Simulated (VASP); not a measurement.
# Ni (Fm-3m) in VASP: a series of runs

Ni is run at these levels: revPBE; tasks: relaxation of cell and atoms, single point.

Everything below comes from runs of VASP 6.6.1. Logs are shortened: lines on timing, memory, paths and dates and some standing lists are left out, and cuts for length are marked.

## (1) The cell of the first run

Symmetry: Fm-3m, No. 225, cubic system. Conventional cell: a = 3.524 Å, b = 3.524 Å, c = 3.524 Å, α = 90.00°, β = 90.00°, γ = 90.00°. Within 3.3 Å of Ni (site symmetry m-3m) lie 12 Ni at 2.49 Å.

## (2) Relaxation of cell and atoms, revPBE

File INCAR:

```
ALGO = Normal ; EDIFF = 1E-6
EDIFFG = -0.01 ; ENCUT = 600
GGA = RE ; IBRION = 2
ISIF = 3 ; ISMEAR = -1
LASPH = True ; LCHARG = False
LREAL = False ; LWAVE = False
NELM = 100 ; NSW = 80
PREC = Accurate ; SIGMA = 0.1
```

File KPOINTS:

```
k-points
0
Gamma
  15 15 15
```

File POSCAR:

```
Ni
1.0
    0.0000000000      1.7619400000      1.7619400000
    1.7619400000      0.0000000000      1.7619400000
    1.7619400000      1.7619400000      0.0000000000
Ni
1
Direct
    0.0000000000      0.0000000000      0.0000000000
```

Potentials or basis: VASP PAW PBE potentials, release 64 (Ni).

Started as:

```bash
$ cat potpaw_PBE.64/Ni/POTCAR > POTCAR
$ mpirun -np 1 vasp_std > vasp.out
```

OUTCAR:

```text
EDIFF = 1E-6
   EDIFFG = -0.01
   ENCUT = 600
   GGA = RE
   IBRION = 2
   ISIF = 3
   ISMEAR = -1
   LASPH = True
   LREAL = False
   NELM = 100
   NSW = 80
   PREC = Accurate

 ion  position               nearest neighbor table
   1  0.000  0.000  0.000-

  LATTYP: Found a face centered cubic cell.
 ALAT       =     3.5238800000

  Lattice vectors:

 A1 = (   0.0000000000,   1.7619400000,   1.7619400000)
 A2 = (   1.7619400000,   0.0000000000,   1.7619400000)
 A3 = (   1.7619400000,   1.7619400000,   0.0000000000)

Analysis of symmetry for initial positions (statically):
=====================================================================
 Subroutine PRICEL returns:
 Original cell was already a primitive cell.

 Routine SETGRP: Setting up the symmetry group for a
 face centered cubic supercell.

 Subroutine GETGRP returns: Found 48 space group operations
 (whereof 48 operations were pure point group operations)
 out of a pool of 48 trial point group operations.

The static configuration has the point symmetry O_h .

Analysis of symmetry for dynamics (positions and initial velocities):
=====================================================================
 Subroutine PRICEL returns:
 Original cell was already a primitive cell.

 Routine SETGRP: Setting up the symmetry group for a
 face centered cubic supercell.

 Subroutine GETGRP returns: Found 48 space group operations
 (whereof 48 operations were pure point group operations)
 out of a pool of 48 trial point group operations.

The dynamic configuration has the point symmetry O_h .

 Subroutine INISYM returns: Found 48 space group operations
 (whereof 48 operations are pure point group operations),
 and found     1 'primitive' translations

----------------------------------------------------------------------------------------

                                     Primitive cell

  volume of cell :      10.9396

  direct lattice vectors                    reciprocal lattice vectors
     0.000000000  1.761940000  1.761940000    -0.283778108  0.283778108  0.283778108
     1.761940000  0.000000000  1.761940000     0.283778108 -0.283778108  0.283778108
     1.761940000  1.761940000  0.000000000     0.283778108  0.283778108 -0.283778108

  length of vectors
     2.491759444  2.491759444  2.491759444     0.491518102  0.491518102  0.491518102

  position of ions in fractional coordinates (direct lattice)
     0.000000000  0.000000000  0.000000000

  ion indices of the primitive-cell ions
   primitive index   ion index
                 1           1

----------------------------------------------------------------------------------------

 KPOINTS: k-points

Automatic generation of k-mesh.
 Grid dimensions read from file:
 generate k-points for:   15   15   15

 Generating k-lattice:

  Cartesian coordinates                     Fractional coordinates (reciprocal lattice)
    -0.018918541  0.018918541  0.018918541     0.066666667  0.000000000  0.000000000
     0.018918541 -0.018918541  0.018918541     0.000000000  0.066666667  0.000000000
     0.018918541  0.018918541 -0.018918541     0.000000000  0.000000000  0.066666667

  Length of vectors
     0.032767873  0.032767873  0.032767873

  Shift w.r.t. Gamma in fractional coordinates (k-lattice)
     0.000000000  0.000000000  0.000000000

 Subroutine IBZKPT returns following result:
 ===========================================

 Found    120 irreducible k-points:

 Following reciprocal coordinates:
            Coordinates               Weight
  0.000000  0.000000  0.000000      1.000000
  0.066667  0.000000  0.000000      8.000000
  0.133333  0.000000  0.000000      8.000000
  0.200000  0.000000  0.000000      8.000000
  0.266667  0.000000  0.000000      8.000000
  0.333333  0.000000  0.000000      8.000000
[... 16 lines left out ...]
  0.133333  0.133333  0.000000      6.000000
  0.200000  0.133333  0.000000     24.000000
 [... further k-points ...]
   k-points           NKPTS =    120   k-points in BZ     NKDIM =    120   number of bands    NBANDS=      9
   number of dos      NEDOS =    301   number of ions     NIONS =      1
   total plane-waves  NPLWV =   8000
   dimension x,y,z NGX =    20 NGY =   20 NGZ =   20
   dimension x,y,z NGXF=    40 NGYF=   40 NGZF=   40
   ions per type =               1
   NGX,Y,Z   is equivalent  to a cutoff of  13.34, 13.34, 13.34 a.u.
   NGXF,Y,Z  is equivalent  to a cutoff of  26.69, 26.69, 26.69 a.u.
 SYSTEM =  unknown system
   PREC   = accura    normal or accurate (medium, high low for compatibility)
   ISTART =      0    job   : 0-new  1-cont  2-samecut
   ICHARG =      2    charge: 1-file 2-atom 10-const
   ISPIN  =      1    spin polarized calculation?
   LNONCOLLINEAR =      F non collinear calculations
   LSORBIT =      F    spin-orbit coupling
   LASPH  =      T    aspherical Exc in radial PAW
   ENCUT  =  600.0 eV  44.10 Ry    6.64 a.u.   4.98  4.98  4.98*2*pi/ulx,y,z
   NELM   =    100;   NELMIN=  2; NELMDL= -5     # of ELM steps
   EDIFF  = 0.1E-05   stopping-criterion for ELM
   LREAL  =      F    real-space projection
   EDIFFG = -.1E-01   stopping-criterion for IOM
   NSW    =     80    number of steps for IOM
   IBRION =      2    ionic relax: 0-MD 1-quasi-New 2-CG
   NFREE  =      1    steps in history (QN), initial steepest desc. (CG)
   ISIF   =      3    stress and relaxation
   ISYM   =      2    0-nonsym 1-usesym 2-fastsym
   POTIM  = 0.5000    time-step for ionic-motion
   TEBEG  =    0.0;   TEEND  =   0.0 temperature during run
   PSTRESS=    0.0 pullay stress
   NELECT =      10.0000    total number of electrons
   NUPDOWN=      -1.0000    fix difference up-down
   EMIN   =  10.00;   EMAX   =-10.00  energy-range for DOS
   EFERMI =   0.00;   METHOD = LEGACY
   ISMEAR =    -1;   SIGMA  =   0.10  broadening in eV -4-tet -1-fermi 0-gaus
   EFERMI_NEDOS =   21; number of points for ismear=-14 and -15
   IALGO  =     38    algorithm
   IMIX   =      4    mixing-type and parameters
     AMIX     =   0.40;   BMIX     =  1.00
     AMIX_MAG =   1.60;   BMIX_MAG =  1.00
  volume/ion in A,a.u.               =      10.94        73.82
  Fermi-wavevector in a.u.,A,eV,Ry     =   1.588816  3.002428 34.345698  2.524338
  Thomas-Fermi vector in A             =   2.687762
   LORBIT       =      0    0 simple, 1 ext, 2 COOP (PROOUT), +10 PAW based schemes
   GGA     = RE    functional components
   LHFCALC =     F    Hartree Fock is set to
   AEXX    =    0.0000 exact exchange contribution
   IVDW    =     0    specifies the selected vdW correction
   LEPSILON=     F    determine dielectric tensor
   LRPA    =     F    only Hartree local field effects (RPA)
 conjugate gradient relaxation of ions
 non-spin polarized calculation
  energy-cutoff  :      600.00
  volume of cell :       10.94
 maximum number of plane-waves:       375
   NGX =  9   NGY =  9   NGZ =  9

--------------------------------------- Ionic step        1  -------------------------------------------

 number of electron      10.0000010 magnetization

 Free energy of the ion-electron system (eV)
  ---------------------------------------------------
  ext. energy  EPLUGINS =         0.00000000
  ---------------------------------------------------
  free energy    TOTEN  =        -5.05267041 eV

  energy without entropy =       -4.96635768  energy(sigma->0) =       -5.00951405

------------------------ aborting loop because EDIFF is reached ----------------------------------------

  FORCE on cell =-STRESS in cart. coord.  units (eV):
  Direction    XX          YY          ZZ          XY          YZ          ZX
  --------------------------------------------------------------------------------------
  -------------------------------------------------------------------------------------
  Total        0.1695267      0.1695267      0.1695267      0.0000000      0.0000000      0.0000000
  in kB       24.8282119     24.8282119     24.8282119      0.0000000      0.0000000      0.0000000
  external PRESSURE =      24.8282119 kB  Pullay stress =       0.0000000 kB
[... 55 lines left out ...]
  energy  without entropy=       -4.9647647045  energy(sigma->0) =       -5.00884351

--------------------------------------- Ionic step        3  -------------------------------------------

 number of electron      10.0000009 magnetization

 Free energy of the ion-electron system (eV)
  ---------------------------------------------------
  ext. energy  EPLUGINS =         0.00000000
  ---------------------------------------------------
  free energy    TOTEN  =        -5.05374891 eV

  energy without entropy =       -4.96646263  energy(sigma->0) =       -5.01010577

 E-fermi :   9.0628     XC(G=0): -13.0550

 val. band max:        9.0586012464   @ k =   0.4667   0.2000   0.0000
 cond. band min:       9.0648907773   @ k =  -0.3333   0.4000   0.2000
 fundamental gap:      0.0062895309
 Fermi energy:         9.0627665433

 k-point     1 :       0.0000    0.0000    0.0000
  band No.  band energies     occupation
      1       0.3293      2.00000
      2       7.2422      2.00000
      3       7.2422      2.00000
      4       7.2422      2.00000
      5       8.3013      1.99901
      6       8.3013      1.99901
      7      32.6693      0.00000
      8      36.5156      0.00000
      9      36.5156      0.00000
[... 265 lines left out ...]
 k-point    24 :       0.2000    0.1333    0.0000
  band No.  band energies     occupation
      1       1.8140      2.00000
      2       6.7687      2.00000
      3       7.5793      2.00000
      4       7.6158      2.00000
      5       7.9660      1.99997
      6       8.4766      1.99432
      7      28.7264      0.00000
      8      31.2737      0.00000
      9      31.6860      0.00000

 [... further k-points ...]

------------------------ aborting loop because EDIFF is reached ----------------------------------------

  FORCE on cell =-STRESS in cart. coord.  units (eV):
  Direction    XX          YY          ZZ          XY          YZ          ZX
  --------------------------------------------------------------------------------------
  -------------------------------------------------------------------------------------
  Total        0.0015462      0.0015462      0.0015462     -0.0000000     -0.0000000     -0.0000000
  in kB        0.2235433      0.2235433      0.2235433     -0.0000000     -0.0000000     -0.0000000
  external PRESSURE =       0.2235433 kB  Pullay stress =       0.0000000 kB
[... 16 lines left out ...]
  FREE ENERGIE OF THE ION-ELECTRON SYSTEM (eV)
  ---------------------------------------------------
  free  energy   TOTEN  =        -5.0537489117 eV

  energy  without entropy=       -4.9664626259  energy(sigma->0) =       -5.01010577

 reached required accuracy - stopping structural energy minimisation
```

Wall time 19 s (1 thread of Intel Xeon Platinum 8375C at 2.90GHz (Ice Lake), shared host); peak memory 0.14 GiB.

What came out:

| Quantity | Value |
| --- | --- |
| Free energy | -5.0537 eV |
| Relaxed volume | 11.08 Å³/atom |
| Relaxed cell | a = 2.503 Å, b = 2.503 Å, c = 2.503 Å, α = 60.00°, β = 60.00°, γ = 60.00° |
| Space group after relaxing (to 0.05 Å) | Fm-3m (No. 225) |
| Energy gained by relaxing | 1.1 meV/atom |
| Ionic steps | 3 |
| Pressure after relaxing | 0.0 GPa |
| Band gap on the k mesh | zero (band 5 reaches 9.18 eV, above the bottom of band 6 at 8.26 eV) |

Step by step:
| step | energy change (eV) | largest force (eV/Å) | pressure (GPa) | volume (Å³) |
| --- | --- | --- | --- | --- |
| 1 | 0.0000 | 0.0000 | 2.48 | 10.94 |
| 2 | -0.0003 | 0.0000 | -2.05 | 11.21 |
| 3 | -0.0011 | 0.0000 | 0.02 | 11.08 |

Final structure:
```cif
data_structure
_symmetry_space_group_name_H-M 'P 1'
_symmetry_Int_Tables_number 1
_cell_length_a 2.5025
_cell_length_b 2.5025
_cell_length_c 2.5025
_cell_angle_alpha 60.000
_cell_angle_beta 60.000
_cell_angle_gamma 60.000
_cell_volume 11.08
loop_
_atom_site_label
_atom_site_type_symbol
_atom_site_fract_x
_atom_site_fract_y
_atom_site_fract_z
_atom_site_occupancy
Ni1 Ni 0.00000 0.00000 0.00000 1
```

Levels at points of the mesh, in eV from the Fermi level:
| k point | band 2 | band 3 | band 4 | band 5 | band 6 | band 7 | band 8 | band 9 |
| --- | --- | --- | --- | --- | --- | --- | --- | --- |
| (0.00, 0.00, 0.00) | -1.82 | -1.82 | -1.82 | -0.76 | -0.76 | 23.61 | 27.45 | 27.45 |

Caveat: the PAW data sets were made with another functional, which shifts forces and pressure a little; the run has no spin polarisation.

(Continued in part 2 of 2.)
